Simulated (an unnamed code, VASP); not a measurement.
## Two plane-wave programs on Sr

```xyz
1
Lattice="0.0000 3.0132 3.0132 3.0132 0.0000 3.0132 3.0132 3.0132 0.0000" Properties=species:S:1:pos:R:3 pbc="T T T"
Sr    0.0000    0.0000    0.0000
```

Alike in both runs: functional PBE; k mesh 12 × 12 × 12; occupations gaussian, width 0.1 eV; no spin polarisation.

The unnamed code relaxed the structure, and its values are those at the end. VASP's run is a single point on that final structure, the one shown.

|  | VASP | unnamed code |
| --- | --- | --- |
| version | VASP 6.6.1 | unnamed code |
| potentials or method | VASP PAW PBE potentials, release 64 (Sr_sv) | scalar-relativistic, plane waves, PAW |
| plane-wave cutoff (eV) | 520 | 420 |
| valence electrons in the cell | 10 | 10 |

```tsv
	VASP	unnamed code	unnamed code less VASP
gap on the k mesh at the Fermi level (eV)	none	none	-
pressure (GPa)	0.0	0.0	-0.01
```

A gap of «none» marks a metal or a gap that the smearing closes.

Cost of the runs:

- unnamed code: 21 s of wall time on 1 thread of an Intel Xeon at 2.5 GHz (Skylake/Cascade Lake), started by `dft run input.yaml --threads 1 --pin off --max-ram 2560MiB --backend cpu --events-out ev --progress --plain --runs-dir out`.

Each time is that of a single run on a shared host, so it is rough. The unnamed code's time covers its whole relaxation, of 4 steps. The unnamed code was a development build.
